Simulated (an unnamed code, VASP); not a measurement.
BaTe in VASP and in the unnamed code

```
Ba Te
1.0
     4.31608   -0.46187   -0.46187
    -0.46187    4.31608   -0.46187
    -0.46187   -0.46187    4.31608
Ba Te
1 1
Direct
  0.00000 0.00000 0.00000
  0.50000 0.50000 0.50000
```

Alike in both runs: task single point; functional PBE; k mesh 8 × 8 × 8; occupations gaussian, width 0.05 eV; no spin polarisation.

```csv
,VASP,unnamed code
version,VASP 6.6.1,unnamed code
potentials or method,"VASP PAW PBE potentials, release 64 (Ba_sv, Te)","scalar-relativistic, plane waves, PAW"
plane-wave cutoff (eV),520,420
valence electrons in the cell,16,26
```

VASP gave:

```
gap on the k mesh at the Fermi level (eV)                     : 0.42
least direct gap on the mesh (eV)                             : 0.52
pressure (GPa)                                                : 10.3
traceless stress, the component that is largest in VASP (GPa) : 12.25
```

Q: Estimate the unnamed code's values.

A: gap on the k mesh at the Fermi level (eV): 0.57; least direct gap on the mesh (eV): 0.66; pressure (GPa): 9.5; traceless stress, the component that is largest in VASP (GPa): 11.63.

With one functional, cell and mesh, what is left measures potentials, basis and numerics. VASP's potentials hold 16 valence electrons a cell and the unnamed code's 26, so a difference there can come from the potentials and not from the codes.

Neither program's run includes spin-orbit coupling.
